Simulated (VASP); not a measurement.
ZnS7: relaxation of cell and atoms with PBE

ZnS7:

```
Zn S
1.0
     5.55000    0.00000    0.00000
     0.00000    5.55000    0.00000
     0.00000    0.00000    5.55000
Zn S
1 7
Direct
  0.00000 0.00000 0.00000
  0.50000 0.00000 0.00000
  0.50000 0.00000 0.50000
  0.50000 0.50000 0.50000
  0.00000 0.50000 0.50000
  0.50000 0.50000 0.00000
  0.00000 0.50000 0.00000
  0.00000 0.00000 0.50000
```

```
Program                : VASP 6.6.1
Task                   : relaxation of cell and atoms
Functional             : PBE
Potentials or basis    : VASP PAW PBE potentials, release 64 (Zn, S)
Cutoff                 : 500 eV
k mesh                 : 3 × 3 × 3
Occupations            : gaussian, width 0.2 eV
Spin                   : no spin polarisation
Dipole correction      : no
Further INCAR settings : ALGO = Normal; EDIFF = 1e-07; IBRION = 2; EDIFFG = -0.08; NSW = 36; ISIF = 3
```

```
Relaxed volume                        : 16.87 Å³/atom
Relaxed cell                          : a = 5.129 Å, b = 5.129 Å, c = 5.129 Å, α = 90.00°, β = 90.00°, γ = 90.00°
Space group after relaxing (to 0.1 Å) : Pm-3m (No. 221)
Energy gained by relaxing             : 192.6 meV/atom
Ionic steps                           : 3
Pressure after relaxing               : -0.1 GPa
Band gap on the k mesh                : zero (bands 27 and 28 overlap by 2.25 eV)
```

Step by step:
| step | energy change (eV) | largest force (eV/Å) | pressure (GPa) | volume (Å³) |
| --- | --- | --- | --- | --- |
| 1 | 0.0000 | 0.0000 | -11.00 | 170.95 |
| 2 | -1.5313 | 0.0000 | -1.30 | 137.15 |
| 3 | -1.5408 | 0.0000 | -0.06 | 134.94 |

Final structure:
```
Zn S
1.0
     5.12920    0.00000    0.00000
     0.00000    5.12920    0.00000
     0.00000    0.00000    5.12920
Zn S
1 7
Direct
  0.00000 0.00000 0.00000
  0.50000 0.00000 0.00000
  0.50000 0.00000 0.50000
  0.50000 0.50000 0.50000
  0.00000 0.50000 0.50000
  0.50000 0.50000 0.00000
  0.00000 0.50000 0.00000
  0.00000 0.00000 0.50000
```

Levels at points of the mesh, in eV from the Fermi level:
```
           k point  band 24  band 25  band 26  band 27  band 28  band 29
(0.00, 0.00, 0.00)    -2.81    -0.75     1.88     1.88     1.88     2.88
```

Run time: 64 s on 1 thread of Intel(R) Xeon(R) Processor (Emerald Rapids), on a shared host, peak memory 0.25 GiB.

Caveat: the k points lie up to 0.41 Å⁻¹ apart in the final cell, too coarse for converged energies and pressures of a metal; the volume moved by over 15 % at a fixed basis, so the end points are rough.
